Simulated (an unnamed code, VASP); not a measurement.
## MgO: VASP beside the unnamed code

```xyz
4
Lattice="3.3078 0.0000 0.0000 -1.6539 2.8646 0.0000 0.0000 0.0000 4.9829" Properties=species:S:1:pos:R:3 pbc="T T T"
Mg    1.6539    0.9549    2.5022
Mg    0.0000    1.9098    0.0108
O     1.6539    0.9549    4.4968
O     0.0000    1.9098    2.0053
```

Alike in both runs: task single point; functional PBE-based screened hybrid with a share of 0.25 of exact exchange and HFSCREEN = 0.6; k mesh 5 × 5 × 3; occupations fermi-dirac, width 0.05 eV; no spin polarisation.

|  | VASP | unnamed code |
| --- | --- | --- |
| version | VASP 6.6.1 | unnamed code |
| potentials or method | VASP PAW PBE potentials, release 64 (Mg, O) | unnamed-code PAW |
| plane-wave cutoff (eV) | 520 | 420 |
| valence electrons in the cell | 16 | 32 |

```csv
,VASP,unnamed code,unnamed code less VASP
gap on the k mesh at the Fermi level (eV),4.26,4.29,+0.029
least direct gap on the mesh (eV),4.26,4.29,+0.029
pressure (GPa),0.0,0.1,+0.04
"traceless stress, the component that is largest in VASP (GPa)",0.34,0.34,-0.007
rms of the force components (eV/Å),0.017,0.018,+0.0007
```

VASP's potentials were made for PBE, not for PBE-based screened hybrid. Atom by atom the forces differ by 0.001 eV/Å (rms over components). VASP's potentials hold 16 valence electrons a cell and the unnamed code's 32, so a difference there can come from the potentials and not from the codes.

The k mesh is coarse, so the values compare programs but aren't converged. Noted on the unnamed code's run: odd divisions of the mesh miss points on the zone boundary, where band edges often lie, so the gap on the mesh can be too wide.

Cost of the runs:

|  | VASP | unnamed code |
| --- | --- | --- |
| wall time | not given | 14 s |
| run on | 1 core | 2 threads |
| processor | Intel Xeon Platinum 8259CL (Skylake/Cascade Lake) | Intel Xeon at 2.7 GHz |
| launch command | `mpirun -np 1 vasp_std > vasp.out` | `dft run input.yaml --threads 2 --pin off --max-ram 5632MiB --backend cpu --events-out ev --progress --plain --runs-dir out` |

Each time is that of a single run on a host shared with other jobs, which can slow it. A run may also have computed things that aren't shown. The unnamed code was a development build. These times show the scale of the cost.
